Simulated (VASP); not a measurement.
Write the native input for VASP 6.6.1 that does the following.

| Quantity | Value |
| --- | --- |
| Task | single point |
| Functional | PBE |
| Potentials or basis | VASP PAW PBE potentials, release 64 (Sc_sv, B, Sb_d_GW, P) |
| Cutoff | 560 eV |
| k mesh | 10 × 8 × 6 |
| Occupations | gaussian, width 0.1 eV |
| Spin | no spin polarisation |
| Dipole correction | no |
| Further INCAR settings | ALGO = Normal; EDIFF = 1e-06; NBANDS = 31 |

The structure of ScBSbP3 lies in POSCAR:

```
ScBSbP3
1.0
    4.0468603896      0.0000000000      0.0000000000
    0.0000000000      4.8475196645      0.0000000000
    0.0000000000      0.0000000000      8.4842199601
Sc B Sb P
1 1 1 3
Direct
    0.0000000000      0.5000000000      0.5000000000
    0.0000000000      0.0000000000      0.0000000000
    0.5000000000      0.0000000000      0.0000000000
    0.5000000000      0.0000000000      0.3582631629
    0.5000000000      0.0000000000      0.6417368371
    0.0000000000      0.0000000000      0.5000000000
```

The cell was generated, and may not be a known phase.

These files were run (other wordings do the same):

INCAR

```
ALGO     = Normal         # electronic algorithm
EDIFF    = 1E-6           # SCF threshold, eV
ENCUT    = 560            # plane-wave cutoff, eV
GGA      = PE             # functional
GGA_COMPAT= False        
ISIF     = 2              # what is computed and relaxed
ISMEAR   = 0              # smearing method
LASPH    = True           # aspherical terms in the spheres
LCHARG   = True           # write CHGCAR
LELF     = True           # ELF
LREAL    = False          # projectors in reciprocal space
LVHAR    = True         
LWAVE    = False          # write WAVECAR
NBANDS   = 31             # bands
NELM     = 120            # most SCF steps
PREC     = Accurate       # precision mode
SIGMA    = 0.1            # smearing width, eV
```

KPOINTS

```
k-points
0
Gamma
  10 8 6
```

Potentials or basis: VASP PAW PBE potentials, release 64 (Sc_sv, B, Sb_d_GW, P).

Launch:

```sh
$ cat potpaw_PBE.64/Sc_sv/POTCAR potpaw_PBE.64/B/POTCAR potpaw_PBE.64/Sb_d_GW/POTCAR potpaw_PBE.64/P/POTCAR > POTCAR
$ mpirun -np 1 vasp_std > vasp.out
```

It gave:

```
Pressure               : 0.0 GPa
Largest force          : 0.050 eV/Å
Band gap on the k mesh : zero (bands 22 and 23 overlap by 1.31 eV)
```

Caveat: spin-orbit coupling is left out, which moves the levels of the heavy elements.

It took 11 min on 1 thread of Intel(R) Xeon(R) Platinum 8488C (Sapphire Rapids), with other jobs on the host, peak memory 0.89 GiB.
